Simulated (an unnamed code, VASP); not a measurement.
## C: VASP beside the unnamed code

The input POSCAR:

```
C
1.0
    0.0000000000      1.8068380860      1.8068380860
    1.8068380860      0.0000000000      1.8068380860
    1.8068380860      1.8068380860      0.0000000000
C
2
Direct
    0.7500000000      0.7500000000      0.7500000000
    0.5000000000      0.5000000000      0.5000000000
```

File INCAR.step1:

```
PREC = Accurate ; ENCUT = 520
EDIFF = 1E-5 ; ISMEAR = -1
SIGMA = 0.05 ; LREAL = F
LASPH = T ; NELM = 80
ALGO = Normal ; ISIF = 2
LWAVE = T ; LCHARG = F
GGA = PE ; NBANDS = 11
```

The input INCAR.step2:

```
PREC = Accurate ; ENCUT = 520
EDIFF = 1E-6 ; ISMEAR = -1
SIGMA = 0.05 ; LREAL = F
LASPH = T ; NELM = 80
ALGO = Normal ; ISIF = 2
LWAVE = F ; LCHARG = F
METAGGA = R2SCAN ; LHFCALC = T
AEXX = 0.5 ; LMIXTAU = T
PRECFOCK = Normal ; ISTART = 1
NBANDS = 11
```

KPOINTS

```
Automatic mesh
0
Gamma
  7 7 7
```

File input.yaml:

```yaml
crystal:
  lattice:
    - [0.0, 1.806838086, 1.806838086]
    - [1.806838086, 0.0, 1.806838086]
    - [1.806838086, 1.806838086, 0.0]
  atoms:
    - { symbol: C, position: [0.75, 0.75, 0.75] }
    - { symbol: C, position: [0.5, 0.5, 0.5] }
hamiltonian:
  xc: r2scan50
  pseudopotentials: { kind: paw }
kpoints:
  mp_grid: { grid: [7, 7, 7] }
scf:
  occupations: { method: fermi_dirac, width: 0.05 }
output:
  forces: true
  stress: true
  eigenvalues: true
```

Alike in both runs: task single point; functional r2SCAN50; k mesh 7 × 7 × 7; occupations fermi-dirac, width 0.05 eV; no spin polarisation.

|  | VASP | unnamed code |
| --- | --- | --- |
| version | VASP 6.6.1 | unnamed code |
| potentials or method | VASP PAW PBE potentials, release 64 (C) | unnamed-code PAW |
| plane-wave cutoff (eV) | 520 | 500 |
| valence electrons in the cell | 8 | 8 |

The unnamed code gave:

```
gap on the k mesh at the Fermi level (eV) : 7.99
least direct gap on the mesh (eV)         : 9.74
```

Q: Estimate VASP's values.

A: gap on the k mesh at the Fermi level (eV): 8.01; least direct gap on the mesh (eV): 9.75.

VASP's potentials were made for PBE, not for r2SCAN50.

The k mesh is coarse, so the values compare programs but aren't converged. Noted on the unnamed code's run: odd divisions of the mesh miss points on the zone boundary, where band edges often lie, so the gap on the mesh can be too wide.

Time and hardware:

|  | VASP | unnamed code |
| --- | --- | --- |
| wall time | not given | 9.3 s |
| run on | 1 core | 2 threads |
| processor | Intel Xeon Platinum 8124M (Skylake/Cascade Lake) | Arm Neoverse N1 |
| launch command | `mpirun -np 1 vasp_std > vasp.out` | `dft run input.yaml --threads 2 --pin off --max-ram 5632MiB --backend cpu --events-out ev --progress --plain --runs-dir out` |

Each run was timed once on a shared host, so it is rough. A run may also have computed things that aren't shown. The unnamed code was a development build.
